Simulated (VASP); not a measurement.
# Al2O3 (Pmn2_1) in VASP: single point with PBE

Aim: the single point of Al2O3 with PBE.

All numbers are computed with VASP 6.6.1; they aren't measurements. Logs are shortened: lines on timing, memory, paths and dates and some standing lists are left out, and cuts for length are marked.

### 1 The cell of the first run

It takes space group Pmn2_1 (No. 31, orthorhombic). The conventional cell has a = 2.789 Å, b = 7.076 Å, c = 3.401 Å, α = 90.00°, β = 90.00°, γ = 90.00°. Within 2.2 Å of Al (site symmetry m) lie 5 O at 1.63 to 2.11 Å. Within 2.3 Å of Al (site symmetry m) lie 6 O at 1.70 to 1.92 Å. Within 2.6 Å of O (site symmetry m) lie 4 Al at 1.71 to 2.11 Å and 8 O at 2.28 to 2.52 Å. Within 2.6 Å of O (site symmetry m) lie 6 Al at 1.70 to 2.45 Å and 10 O at 2.30 to 2.53 Å. Within 2.6 Å of O (site symmetry m) lie 4 Al at 1.63 to 2.58 Å and 8 O at 2.28 to 2.53 Å.

### 2 Single point, PBE

INCAR reads:

```
SYSTEM = Al2O3
ALGO = Normal
EDIFF = 1E-6
ENCUT = 600
GGA = PE
GGA_COMPAT = .False.
ISIF = 2
ISMEAR = -1
LASPH = .True.
LCHARG = .False.
LREAL = .False.
LWAVE = .False.
NBANDS = 35
NELM = 120
PREC = Accurate
SIGMA = 0.02
```

KPOINTS reads:

```
k-points
0
Gamma
  7 6 3
  0 0 0
```

POSCAR reads:

```
Al2O3
1.0
    2.7895000000      0.0000000000      0.0000000000
    0.0000000000      3.4009000000      0.0000000000
    0.0000000000      0.0000000000      7.0762000000
Al O
4 6
Direct
    0.7431405487      0.8589265786      0.8231943164
    0.7431380569      0.8144438770      0.2928394726
    0.2431430577      0.3589214648      0.5544670415
    0.2431347666      0.3144429391      0.0848184666
    0.2431415176      0.7924534275      0.4322362071
    0.2431326399      0.8114460878      0.1068985329
    0.7431411681      0.1510818655      0.6199196509
    0.2431470841      0.6510847378      0.7577435126
    0.7431411604      0.2924530575      0.9454244669
   -0.2568600000      0.3114459644      0.2707583324
```

Potentials or basis: VASP PAW PBE potentials, release 64 (Al, O).

Command:

```bash
$ cat potpaw_PBE.64/Al/POTCAR potpaw_PBE.64/O/POTCAR > POTCAR
$ mpirun -np 1 vasp_std > vasp.out
```

OUTCAR:

```text
SYSTEM = Al2O3
   EDIFF = 1E-6
   ENCUT = 600
   GGA = PE
   ISIF = 2
   ISMEAR = -1
   LASPH = .True.
   LREAL = .False.
   NELM = 120
   PREC = Accurate

 ion  position               nearest neighbor table
   1  0.743  0.859  0.823-   8 1.63   8 1.63   9 1.71   7 1.75   9 2.11   6 2.45   6 2.45   4 2.79
                             4 2.79   3 2.91   3 2.91   3 2.91   3 2.91   4 2.97   4 2.97   2 3.33
   2  0.743  0.814  0.293-  10 1.70   5 1.71   5 1.71  10 1.72   6 1.92   6 1.92   7 2.58   4 2.65
                             4 2.65   4 2.65   4 2.65   3 2.79   3 2.79   3 2.97   3 2.97   1 3.33
   3  0.243  0.359  0.554-   7 1.63   7 1.63   5 1.71   8 1.75   5 2.11  10 2.45  10 2.45   2 2.79
                             2 2.79   1 2.91   1 2.91   1 2.91   1 2.91   2 2.97   2 2.97   4 3.33
   4  0.243  0.314  0.085-   6 1.70   9 1.71   9 1.71   6 1.72  10 1.92  10 1.92   8 2.58   2 2.65
                             2 2.65   2 2.65   2 2.65   1 2.79   1 2.79   1 2.97   1 2.97   3 3.33
   5  0.243  0.792  0.432-   3 1.71   2 1.71   2 1.71   3 2.11
   6  0.243  0.811  0.107-   4 1.70   4 1.72   2 1.92   2 1.92   1 2.45   1 2.45
   7  0.743  0.151  0.620-   3 1.63   3 1.63   1 1.75   2 2.58
   8  0.243  0.651  0.758-   1 1.63   1 1.63   3 1.75   4 2.58
   9  0.743  0.292  0.945-   1 1.71   4 1.71   4 1.71   1 2.11
  10  0.743  0.311  0.271-   2 1.70   2 1.72   4 1.92   4 1.92   3 2.45   3 2.45

  LATTYP: Found a simple orthorhombic cell.
 ALAT       =     2.7895000000
 B/A-ratio  =     1.2191790643
 C/A-ratio  =     2.5367270120

  Lattice vectors:

 A1 = (   2.7895000000,   0.0000000000,   0.0000000000)
 A2 = (   0.0000000000,   3.4009000000,   0.0000000000)
 A3 = (   0.0000000000,   0.0000000000,   7.0762000000)

Analysis of symmetry for initial positions (statically):
=====================================================================
 Subroutine PRICEL returns:
 Original cell was already a primitive cell.

 Routine SETGRP: Setting up the symmetry group for a
 simple orthorhombic supercell.

 Subroutine GETGRP returns: Found  1 space group operations
 (whereof  1 operations were pure point group operations)
 out of a pool of  8 trial point group operations.

The static configuration has the point symmetry C_1 .

Analysis of symmetry for dynamics (positions and initial velocities):
=====================================================================
 Subroutine PRICEL returns:
 Original cell was already a primitive cell.

 Routine SETGRP: Setting up the symmetry group for a
 simple orthorhombic supercell.

 Subroutine GETGRP returns: Found  1 space group operations
 (whereof  1 operations were pure point group operations)
 out of a pool of  8 trial point group operations.

The dynamic configuration has the point symmetry C_1 .

 Subroutine INISYM returns: Found  1 space group operations
 (whereof  1 operations are pure point group operations),
 and found     1 'primitive' translations

----------------------------------------------------------------------------------------

                                     Primitive cell

  volume of cell :      67.1306

  direct lattice vectors                    reciprocal lattice vectors
     2.789500000  0.000000000  0.000000000     0.358487184  0.000000000  0.000000000
     0.000000000  3.400900000  0.000000000     0.000000000  0.294039813  0.000000000
     0.000000000  0.000000000  7.076200000     0.000000000  0.000000000  0.141318787

  length of vectors
     2.789500000  3.400900000  7.076200000     0.358487184  0.294039813  0.141318787

  position of ions in fractional coordinates (direct lattice)
     0.743140549  0.858926579  0.823194316
     0.743138057  0.814443877  0.292839473
     0.243143058  0.358921465  0.554467041
     0.243134767  0.314442939  0.084818467
     0.243141518  0.792453427  0.432236207
     0.243132640  0.811446088  0.106898533
     0.743141168  0.151081865  0.619919651
     0.243147084  0.651084738  0.757743513
     0.743141160  0.292453057  0.945424467
     0.743140000  0.311445964  0.270758332

  ion indices of the primitive-cell ions
   primitive index   ion index
                 1           1
                 2           2
                 3           3
                 4           4
                 5           5
                 6           6
                 7           7
                 8           8
                 9           9
                10          10

----------------------------------------------------------------------------------------

 KPOINTS: k-points

Automatic generation of k-mesh.
 Grid dimensions read from file:
 generate k-points for:    7    6    3

 Generating k-lattice:

  Cartesian coordinates                     Fractional coordinates (reciprocal lattice)
     0.051212455  0.000000000  0.000000000     0.142857143  0.000000000  0.000000000
     0.000000000  0.049006635  0.000000000     0.000000000  0.166666667  0.000000000
     0.000000000  0.000000000  0.047106262     0.000000000  0.000000000  0.333333333

  Length of vectors
     0.051212455  0.049006635  0.047106262

  Shift w.r.t. Gamma in fractional coordinates (k-lattice)
     0.000000000  0.000000000  0.000000000

 Subroutine IBZKPT returns following result:
 ===========================================

 Found     64 irreducible k-points:

 Following reciprocal coordinates:
            Coordinates               Weight
  0.000000  0.000000  0.000000      1.000000
  0.142857  0.000000  0.000000      2.000000
  0.285714  0.000000  0.000000      2.000000
  0.428571  0.000000  0.000000      2.000000
  0.000000  0.166667  0.000000      2.000000
  0.142857  0.166667  0.000000      2.000000
[... 16 lines left out ...]
  0.000000  0.000000  0.333333      2.000000
  0.142857  0.000000  0.333333      2.000000
 [... further k-points ...]
   k-points           NKPTS =     64   k-points in BZ     NKDIM =     64   number of bands    NBANDS=     35
   number of dos      NEDOS =    301   number of ions     NIONS =     10
   total plane-waves  NPLWV =  40320
   dimension x,y,z NGX =    24 NGY =   28 NGZ =   60
   dimension x,y,z NGXF=    48 NGYF=   56 NGZF=  120
   ions per type =               4   6
   NGX,Y,Z   is equivalent  to a cutoff of  14.30, 13.69, 14.10 a.u.
   NGXF,Y,Z  is equivalent  to a cutoff of  28.61, 27.37, 28.19 a.u.
 SYSTEM =  Al2O3
   PREC   = accura    normal or accurate (medium, high low for compatibility)
   ISTART =      0    job   : 0-new  1-cont  2-samecut
   ICHARG =      2    charge: 1-file 2-atom 10-const
   ISPIN  =      1    spin polarized calculation?
   LNONCOLLINEAR =      F non collinear calculations
   LSORBIT =      F    spin-orbit coupling
   LASPH  =      T    aspherical Exc in radial PAW
   ENCUT  =  600.0 eV  44.10 Ry    6.64 a.u.   5.57  6.79 14.13*2*pi/ulx,y,z
   NELM   =    120;   NELMIN=  2; NELMDL= -5     # of ELM steps
   EDIFF  = 0.1E-05   stopping-criterion for ELM
   LREAL  =      F    real-space projection
   EDIFFG = 0.1E-04   stopping-criterion for IOM
   NSW    =      0    number of steps for IOM
   IBRION =     -1    ionic relax: 0-MD 1-quasi-New 2-CG
   NFREE  =      0    steps in history (QN), initial steepest desc. (CG)
   ISIF   =      2    stress and relaxation
   ISYM   =      2    0-nonsym 1-usesym 2-fastsym
   POTIM  = 0.5000    time-step for ionic-motion
   TEBEG  =    0.0;   TEEND  =   0.0 temperature during run
   PSTRESS=    0.0 pullay stress
   NELECT =      48.0000    total number of electrons
   NUPDOWN=      -1.0000    fix difference up-down
   EMIN   =  10.00;   EMAX   =-10.00  energy-range for DOS
   EFERMI =   0.00;   METHOD = LEGACY
   ISMEAR =    -1;   SIGMA  =   0.02  broadening in eV -4-tet -1-fermi 0-gaus
   EFERMI_NEDOS =   21; number of points for ismear=-14 and -15
   IALGO  =     38    algorithm
   IMIX   =      4    mixing-type and parameters
     AMIX     =   0.40;   BMIX     =  1.00
     AMIX_MAG =   1.60;   BMIX_MAG =  1.00
  volume/ion in A,a.u.               =       6.71        45.30
  Fermi-wavevector in a.u.,A,eV,Ry     =   1.463913  2.766394 29.157829  2.143040
  Thomas-Fermi vector in A             =   2.579951
   LORBIT       =      0    0 simple, 1 ext, 2 COOP (PROOUT), +10 PAW based schemes
   GGA     = PE    functional components
   LHFCALC =     F    Hartree Fock is set to
   AEXX    =    0.0000 exact exchange contribution
   IVDW    =     0    specifies the selected vdW correction
   LEPSILON=     F    determine dielectric tensor
   LRPA    =     F    only Hartree local field effects (RPA)
 non-spin polarized calculation
  energy-cutoff  :      600.00
  volume of cell :       67.13
 maximum number of plane-waves:      2266
 NGX is ok and might be reduce to    24
   NGX = 11   NGY = 13   NGZ = 29

 number of electron      48.0000006 magnetization

 Free energy of the ion-electron system (eV)
  ---------------------------------------------------
  ext. energy  EPLUGINS =         0.00000000
  ---------------------------------------------------
  free energy    TOTEN  =       -65.41275779 eV

  energy without entropy =      -65.41275779  energy(sigma->0) =      -65.41275779

 E-fermi :  11.3716     XC(G=0): -12.9390

 val. band max:       10.9374222998   @ k =   0.0000   0.0000   0.0000
 cond. band min:      16.7480697640   @ k =   0.0000   0.0000   0.0000
 fundamental gap:      5.8106474642
 Fermi energy:        11.3715607930

 k-point     1 :       0.0000    0.0000    0.0000
  band No.  band energies     occupation
      1     -12.3720      2.00000
      2      -9.9637      2.00000
      3      -9.8481      2.00000
      4      -8.2440      2.00000
      5      -7.3060      2.00000
      6      -6.4315      2.00000
[... 27 lines left out ...]
     34      24.9478      0.00000
     35      24.9724      0.00000
[... 843 lines left out ...]
      5      -7.6003      2.00000
      6      -6.5056      2.00000
[... 27 lines left out ...]
     34      24.0033      0.00000
     35      24.7579      0.00000

 [... further k-points ...]

------------------------ aborting loop because EDIFF is reached ----------------------------------------

  FORCE on cell =-STRESS in cart. coord.  units (eV):
  Direction    XX          YY          ZZ          XY          YZ          ZX
  --------------------------------------------------------------------------------------
  -------------------------------------------------------------------------------------
  Total       50.6270071     46.2887046     49.2714485      0.0002852     -0.0000587      0.0005459
  in kB     1208.2936950   1104.7532365   1175.9411436      0.0068070     -0.0014020      0.0130298
  external PRESSURE =    1162.9960250 kB  Pullay stress =       0.0000000 kB

 VOLUME and BASIS-vectors are now :
 -----------------------------------------------------------------------------
  energy-cutoff  :      600.00
  volume of cell :       67.13
      direct lattice vectors                 reciprocal lattice vectors
     2.789500000  0.000000000  0.000000000     0.358487184  0.000000000  0.000000000
     0.000000000  3.400900000  0.000000000     0.000000000  0.294039813  0.000000000
     0.000000000  0.000000000  7.076200000     0.000000000  0.000000000  0.141318787

 POSITION                                       TOTAL-FORCE (eV/Angst)
 -----------------------------------------------------------------------------------
      2.07299      2.92112      5.82509         0.000823      0.005123      0.022020
      2.07298      2.76984      2.07219         0.000142      0.013472      0.003389
      0.67825      1.22066      3.92352        -0.000303      0.005719     -0.021952
      0.67822      1.06939      0.60019         0.000510      0.013743     -0.003213
      0.67824      2.69505      3.05859        -0.000206      0.011528      0.006246
      0.67822      2.75965      0.75644         0.000242      0.002175      0.013401
      2.07299      0.51381      4.38668         0.000352     -0.032712     -0.012875
      0.67826      2.21427      5.36194        -0.000938     -0.033140      0.012264
      2.07299      0.99460      6.69001        -0.000477      0.011770     -0.006446
      2.07299      1.05920      1.91594        -0.000146      0.002322     -0.012833
 -----------------------------------------------------------------------------------
    total drift:                                0.000464      0.000870      0.000028

  FREE ENERGIE OF THE ION-ELECTRON SYSTEM (eV)
  ---------------------------------------------------
  free  energy   TOTEN  =       -65.4127577944 eV

  energy  without entropy=      -65.4127577944  energy(sigma->0) =      -65.41275779
```

Wall time 3.4 min (1 thread of Intel Xeon 8259CL, shared host); peak memory 0.27 GiB.

What came out:

```yaml
Free_energy: -65.4128 eV
Pressure: 116.3 GPa
Largest_force: 0.035 eV/Å
Band_gap_on_the_k_mesh: 5.81 eV
```

Forces in eV/Å, atoms in the order of the input:
```
Al   0.001  0.005  0.022
Al   0.000  0.013  0.003
Al   0.000  0.006 -0.022
Al   0.001  0.014 -0.003
O    0.000  0.012  0.006
O    0.000  0.002  0.013
O    0.000 -0.033 -0.013
O   -0.001 -0.033  0.012
O    0.000  0.012 -0.006
O    0.000  0.002 -0.013
```

Caveat: the stress differs along the axes, from 110 to 121 GPa.
